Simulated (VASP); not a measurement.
# WS2 in VASP: notebook

The runs below take WS2 through relaxation of cell and atoms, with PBEsol+D3(BJ).

Everything below comes from runs of VASP 6.6.1. Logs are shortened: lines on timing, memory, paths and dates and some standing lists are left out, and cuts for length are marked.

## (1) The cell of the first run

The typed cell holds 6 atoms: a = 3.115 Å, b = 3.115 Å, c = 11.777 Å, α = 90.00°, β = 90.00°, γ = 120.00°.

## (2) Relaxation of cell and atoms, PBEsol+D3(BJ)

The input, INCAR:

```
ALGO = Normal
EDIFF = 1E-6
EDIFFG = -0.005
ENCUT = 600
GGA = PS
IBRION = 2
ISIF = 3
ISMEAR = 0
IVDW = 12
LASPH = T
LCHARG = F
LREAL = F
LWAVE = F
NELM = 60
NSW = 100
PREC = Accurate
SIGMA = 0.02
```

The input, KPOINTS:

```
k-points
0
Gamma
  12 12 4
```

The input, POSCAR:

```
WS2
1.0
    3.1145914030      0.0000000000      0.0000000000
   -1.5572957015      2.6973152774      0.0000000000
    0.0000000000      0.0000000000     11.7770690599
W S
2 4
Direct
    0.3333333333      0.6666666667      0.7498630965
    0.6666666667      0.3333333333      0.2501369035
    0.3333333333      0.6666666667      0.1166360657
    0.6666666667      0.3333333333      0.6163640561
    0.3333333333      0.6666666667      0.3836359439
    0.6666666667      0.3333333333      0.8833639343
```

Potentials or basis: VASP PAW PBE potentials, release 64 (W_sv, S).

The run is started by

```sh
cat potpaw_PBE.64/W_sv/POTCAR potpaw_PBE.64/S/POTCAR > POTCAR
mpirun -np 1 vasp_std > vasp.out
```

OUTCAR:

```text
EDIFF = 1E-6
   EDIFFG = -0.005
   ENCUT = 600
   GGA = PS
   IBRION = 2
   ISIF = 3
   ISMEAR = 0
   IVDW = 12
   LASPH = T
   LREAL = F
   NELM = 60
   NSW = 100
   PREC = Accurate
 IVDW          = 12

 ion  position               nearest neighbor table
   1  0.333  0.667  0.750-   4 2.39   4 2.39   4 2.39   6 2.39   6 2.39   6 2.39
   2  0.667  0.333  0.250-   5 2.39   5 2.39   5 2.39   3 2.39   3 2.39   3 2.39
   3  0.333  0.667  0.117-   2 2.39   2 2.39   2 2.39
   4  0.667  0.333  0.616-   1 2.39   1 2.39   1 2.39
   5  0.333  0.667  0.384-   2 2.39   2 2.39   2 2.39
   6  0.667  0.333  0.883-   1 2.39   1 2.39   1 2.39

  LATTYP: Found a hexagonal cell.
 ALAT       =     3.1145914030
 C/A-ratio  =     3.7812565233

  Lattice vectors:

 A1 = (   3.1145914030,   0.0000000000,   0.0000000000)
 A2 = (  -1.5572957015,   2.6973152774,   0.0000000000)
 A3 = (   0.0000000000,   0.0000000000,  11.7770690599)

Analysis of symmetry for initial positions (statically):
=====================================================================
 Subroutine PRICEL returns:
 Original cell was already a primitive cell.

 Routine SETGRP: Setting up the symmetry group for a
 hexagonal supercell.

 Subroutine GETGRP returns: Found 12 space group operations
 (whereof 12 operations were pure point group operations)
 out of a pool of 24 trial point group operations.

The static configuration has the point symmetry D_3d.

Analysis of symmetry for dynamics (positions and initial velocities):
=====================================================================
 Subroutine PRICEL returns:
 Original cell was already a primitive cell.

 Routine SETGRP: Setting up the symmetry group for a
 hexagonal supercell.

 Subroutine GETGRP returns: Found 12 space group operations
 (whereof 12 operations were pure point group operations)
 out of a pool of 24 trial point group operations.

The dynamic configuration has the point symmetry D_3d.

 Subroutine INISYM returns: Found 12 space group operations
 (whereof 12 operations are pure point group operations),
 and found     1 'primitive' translations

----------------------------------------------------------------------------------------

                                     Primitive cell

  volume of cell :      98.9396

  direct lattice vectors                    reciprocal lattice vectors
     3.114591403  0.000000000  0.000000000     0.321069402  0.185369506  0.000000000
    -1.557295701  2.697315277  0.000000000     0.000000000  0.370739012  0.000000000
     0.000000000  0.000000000 11.777069060     0.000000000  0.000000000  0.084910770

  length of vectors
     3.114591403  3.114591403 11.777069060     0.370739012  0.370739012  0.084910770

  position of ions in fractional coordinates (direct lattice)
[... 74 lines left out ...]
   ions per type =               2   4
   NGX,Y,Z   is equivalent  to a cutoff of  14.95, 14.95, 13.55 a.u.
   NGXF,Y,Z  is equivalent  to a cutoff of  29.89, 29.89, 27.10 a.u.
 SYSTEM =  unknown system
   PREC   = accura    normal or accurate (medium, high low for compatibility)
   ISTART =      0    job   : 0-new  1-cont  2-samecut
   ICHARG =      2    charge: 1-file 2-atom 10-const
   ISPIN  =      1    spin polarized calculation?
   LNONCOLLINEAR =      F non collinear calculations
   LSORBIT =      F    spin-orbit coupling
   LASPH  =      T    aspherical Exc in radial PAW
   ENCUT  =  600.0 eV  44.10 Ry    6.64 a.u.   6.22  6.22 23.52*2*pi/ulx,y,z
   NELM   =     60;   NELMIN=  2; NELMDL= -5     # of ELM steps
   EDIFF  = 0.1E-05   stopping-criterion for ELM
   LREAL  =      F    real-space projection
   EDIFFG = -.5E-02   stopping-criterion for IOM
   NSW    =    100    number of steps for IOM
   IBRION =      2    ionic relax: 0-MD 1-quasi-New 2-CG
   NFREE  =      1    steps in history (QN), initial steepest desc. (CG)
   ISIF   =      3    stress and relaxation
   ISYM   =      2    0-nonsym 1-usesym 2-fastsym
   POTIM  = 0.5000    time-step for ionic-motion
   TEBEG  =    0.0;   TEEND  =   0.0 temperature during run
   PSTRESS=    0.0 pullay stress
   NELECT =      52.0000    total number of electrons
   NUPDOWN=      -1.0000    fix difference up-down
   EMIN   =  10.00;   EMAX   =-10.00  energy-range for DOS
   EFERMI =   0.00;   METHOD = LEGACY
   ISMEAR =     0;   SIGMA  =   0.02  broadening in eV -4-tet -1-fermi 0-gaus
   EFERMI_NEDOS =   21; number of points for ismear=-14 and -15
   IALGO  =     38    algorithm
   IMIX   =      4    mixing-type and parameters
     AMIX     =   0.40;   BMIX     =  1.00
     AMIX_MAG =   1.60;   BMIX_MAG =  1.00
  volume/ion in A,a.u.               =      16.49       111.28
  Fermi-wavevector in a.u.,A,eV,Ry     =   1.321151  2.496614 23.748169  1.745441
  Thomas-Fermi vector in A             =   2.450926
   LORBIT       =      0    0 simple, 1 ext, 2 COOP (PROOUT), +10 PAW based schemes
   GGA     = PS    functional components
   LHFCALC =     F    Hartree Fock is set to
   AEXX    =    0.0000 exact exchange contribution
   IVDW    =    12    specifies the selected vdW correction
   LEPSILON=     F    determine dielectric tensor
   LRPA    =     F    only Hartree local field effects (RPA)
 conjugate gradient relaxation of ions
 non-spin polarized calculation
 Gauss-broadening in eV      SIGMA  =   0.02
  energy-cutoff  :      600.00
  volume of cell :       98.94
 maximum number of plane-waves:      3335
 NGX is ok and might be reduce to    28
   NGX = 13   NGY = 13   NGZ = 47

--------------------------------------- Ionic step        1  -------------------------------------------

 number of electron      52.0000003 magnetization

 Free energy of the ion-electron system (eV)
  ---------------------------------------------------
  ext. energy  EPLUGINS =         0.00000000
  ---------------------------------------------------
  free energy    TOTEN  =       -50.45048922 eV

  energy without entropy =      -50.45048922  energy(sigma->0) =      -50.45048922

------------------------ aborting loop because EDIFF is reached ----------------------------------------

 Edisp (eV)   -2.49662

 E8    (eV) :    -1.6202
[... 79 lines left out ...]
--------------------------------------- Ionic step        3  -------------------------------------------

 number of electron      52.0000003 magnetization

 Free energy of the ion-electron system (eV)
  ---------------------------------------------------
  ext. energy  EPLUGINS =         0.00000000
  ---------------------------------------------------
  free energy    TOTEN  =       -50.45280359 eV

  energy without entropy =      -50.45280359  energy(sigma->0) =      -50.45280359

 E-fermi :   8.7705     XC(G=0): -11.5782

 val. band max:        8.4440423937   @ k =   0.0000   0.0000   0.0000
 cond. band min:       9.1272054694   @ k =   0.1667   0.1667   0.0000
 fundamental gap:      0.6831630757
 Fermi energy:         8.7704741138

 k-point     1 :       0.0000    0.0000    0.0000
  band No.  band energies     occupation
      1     -66.1954      2.00000
      2     -66.1953      2.00000
      3     -30.5010      2.00000
      4     -30.5009      2.00000
      5     -30.2731      2.00000
      6     -30.2731      2.00000
[... 805 lines left out ...]
     30      10.6125      0.00000
     31      10.7434      0.00000

 [... further k-points ...]

------------------------ aborting loop because EDIFF is reached ----------------------------------------

 Edisp (eV)   -2.49437

 E8    (eV) :    -1.6187
[... 29 lines left out ...]
  FREE ENERGIE OF THE ION-ELECTRON SYSTEM (eV)
  ---------------------------------------------------
  free  energy   TOTEN  =       -52.9471784722 eV

  energy  without entropy=      -52.9471784722  energy(sigma->0) =      -52.94717847

 reached required accuracy - stopping structural energy minimisation
```

OSZICAR:

```text
N       E                     dE             d eps       ncg     rms          rms(c)
DAV:   1     0.560049317054E+03    0.56005E+03   -0.31162E+04  4582   0.189E+03
[... 25 lines left out ...]
       N       E                     dE             d eps       ncg     rms          rms(c)
DAV:   1    -0.504544309877E+02    0.35527E-02   -0.45230E-02  4603   0.191E+00    0.568E-01
DAV:   2    -0.504531396860E+02    0.12913E-02   -0.64483E-03  4946   0.564E-01    0.178E-01
DAV:   3    -0.504528505111E+02    0.28917E-03   -0.13396E-03  5142   0.172E-01    0.715E-02
DAV:   4    -0.504528043506E+02    0.46161E-04   -0.18401E-04  5134   0.886E-02    0.351E-02
DAV:   5    -0.504528026135E+02    0.17371E-05   -0.35565E-05  5543   0.372E-02    0.341E-02
DAV:   6    -0.504528038016E+02   -0.11880E-05   -0.11088E-05  4569   0.188E-02    0.751E-03
DAV:   7    -0.504528035856E+02    0.21593E-06   -0.27376E-06  3266   0.126E-02
   3 F= -.52947178E+02 E0= -.52947178E+02  d E =-.651996E-04
```

Run time: 17 min. Hardware: 1 thread of AMD EPYC 7R13, shared host; peak memory 0.38 GiB.

Results:

- Free energy: -52.9472 eV
- Relaxed volume: 16.50 Å³/atom
- Relaxed cell: a = 3.115 Å, b = 3.115 Å, c = 11.781 Å, α = 90.00°, β = 90.00°, γ = 120.00°
- Space group after relaxing (to 0.1 Å): P6_3/mmc (No. 194)
- Energy gained by relaxing: 0.0 meV/atom
- Ionic steps: 3
- Pressure after relaxing: 0.0 GPa
- Largest force after relaxing: 0.004 eV/Å
- Band gap on the k mesh: 0.68 eV (least direct gap 1.93 eV)
- Dispersion energy per atom: -0.416 eV

Forces in eV/Å, atoms in the order of the input:
```
W    0.000  0.000  0.002
W    0.000  0.000 -0.002
S    0.000  0.000  0.000
S    0.000  0.000  0.004
S    0.000  0.000 -0.004
S    0.000  0.000  0.000
```

Final structure:
```
W S
1.0
     3.11550    0.00000    0.00000
    -1.55775    2.69810    0.00000
     0.00000    0.00000   11.78062
W S
2 4
Direct
  0.33333 0.66667 0.74987
  0.66667 0.33333 0.25013
  0.33333 0.66667 0.11661
  0.66667 0.33333 0.61634
  0.33333 0.66667 0.38366
  0.66667 0.33333 0.88339
```

Levels at points of the mesh, in eV from the valence-band top:
| k point | band 24 | band 25 | band 26 | band 27 | band 28 | band 29 |
| --- | --- | --- | --- | --- | --- | --- |
| (0.00, 0.00, 0.00) | -1.58 | -1.26 | 0.00 | 2.22 | 2.22 | 2.24 |
| (0.50, 0.00, 0.00) | -2.00 | -1.76 | -1.70 | 2.33 | 2.40 | 2.44 |
| (0.00, 0.00, 0.50) | -2.31 | -0.31 | -0.30 | 2.21 | 2.21 | 2.22 |
| (0.50, 0.00, 0.50) | -1.95 | -1.82 | -1.82 | 2.35 | 2.35 | 2.75 |

Caveat: the PAW data sets were made with another functional, which shifts forces and pressure a little; spin-orbit coupling is left out, which moves the levels of the heavy elements.

## (3) Relaxation of cell and atoms, PBEsol+D3(BJ), target pressure 10 GPa, at which the enthalpy is minimised

This run uses another cell than the first one, of 14.90 Å³/atom.

The input, INCAR:

```
SYSTEM = WS2
  PREC = Accurate
  ENCUT = 600
  EDIFF = 1E-6
  ISMEAR = 0
  SIGMA = 0.02
  LREAL = .FALSE.
  LASPH = .TRUE.
  NELM = 100
  ALGO = Normal
  ISIF = 3
  LWAVE = .FALSE.
  LCHARG = .FALSE.
  GGA = PS
  IVDW = 12
  IBRION = 2
  NSW = 70
  EDIFFG = -0.008
  PSTRESS = 100.0
```

The input, KPOINTS:

```
Automatic mesh
0
G
  12 12 4
  0 0 0
```

The input, POSCAR:

```
WS2
1.0
    3.0320229417      0.0000000000      0.0000000000
   -1.5160114709      2.6258088923      0.0000000000
    0.0000000000      0.0000000000     11.2288895657
W S
2 4
Direct
    0.3333333333      0.6666666667      0.7500000000
    0.6666666667      0.3333333333      0.2500000000
    0.3333333333      0.6666666667      0.1117167198
    0.6666666667      0.3333333333      0.6117167198
    0.3333333333      0.6666666667      0.3882832802
    0.6666666667      0.3333333333      0.8882832802
```

Potentials or basis: VASP PAW PBE potentials, release 64 (W_sv, S).

The run is started by

```sh
cat potpaw_PBE.64/W_sv/POTCAR potpaw_PBE.64/S/POTCAR > POTCAR
mpirun -np 1 vasp_std > vasp.out
```

Run time: 12 min. Hardware: 1 thread of AMD EPYC 9R45 (Zen 5), shared host; peak memory 0.31 GiB.

It converged, with:

```yaml
Free_energy: -52.7010 eV
Relaxed_volume: 15.01 Å³/atom
Relaxed_cell: a = 3.048 Å, b = 3.048 Å, c = 11.191 Å, α = 90.00°, β = 90.00°, γ = 120.00°
Space_group_after_relaxing_to_0.1_Å: P6_3/mmc (No. 194)
Energy_change_on_relaxing_the_run_minimises_the_enthalpy: -18.4 meV/atom
Ionic_steps: 11
Pressure_after_relaxing: 10.0 GPa
Band_gap_on_the_k_mesh: 0.27 eV (least direct gap 1.55 eV)
Dispersion_energy_per_atom: -0.459 eV
```

Step by step:
```csv
step,energy change (eV),largest force (eV/Å),pressure (GPa),volume (Å³)
1,0.0000,0.8979,16.22,89.40
2,-0.0938,1.5795,-6.90,97.09
3,-0.1773,0.1475,9.15,91.33
4,-0.1728,0.1731,9.39,91.26
5,-0.1501,0.1118,9.69,90.78
6,-0.1022,0.0018,10.23,89.94
7,-0.1055,0.0058,10.21,89.99
8,-0.1201,0.0475,9.48,90.23
9,-0.1110,0.0142,9.92,90.08
10,-0.1093,0.0157,10.10,90.05
11,-0.1103,0.0000,10.01,90.06
```

Final structure:
```
CELL_PARAMETERS angstrom
3.04841 0.00000 0.00000
-1.52421 2.64000 0.00000
0.00000 0.00000 11.19117
ATOMIC_POSITIONS crystal
W 0.33333 0.66667 0.75000
W 0.66667 0.33333 0.25000
S 0.33333 0.66667 0.10875
S 0.66667 0.33333 0.60875
S 0.33333 0.66667 0.39125
S 0.66667 0.33333 0.89125
```

Levels at points of the mesh, in eV from the valence-band top:
| k point | band 23 | band 24 | band 25 | band 26 | band 27 | band 28 | band 29 | band 30 |
| --- | --- | --- | --- | --- | --- | --- | --- | --- |
| (0.00, 0.00, 0.00) | -2.33 | -2.10 | -0.93 | 0.00 | 1.93 | 1.93 | 2.15 | 2.15 |
| (0.50, 0.00, 0.00) | -2.47 | -2.42 | -1.96 | -1.73 | 2.18 | 2.41 | 2.53 | 2.83 |
| (0.00, 0.00, 0.50) | -2.43 | -2.43 | -0.26 | -0.26 | 2.05 | 2.05 | 2.05 | 2.05 |
| (0.50, 0.00, 0.50) | -2.13 | -2.13 | -2.10 | -2.10 | 2.44 | 2.44 | 2.71 | 2.71 |

Caveat: the cell is relaxed towards a set pressure, so the run minimises the enthalpy, not the energy; the PAW data sets were made with another functional, which shifts forces and pressure a little; spin-orbit coupling is left out, which moves the levels of the heavy elements.
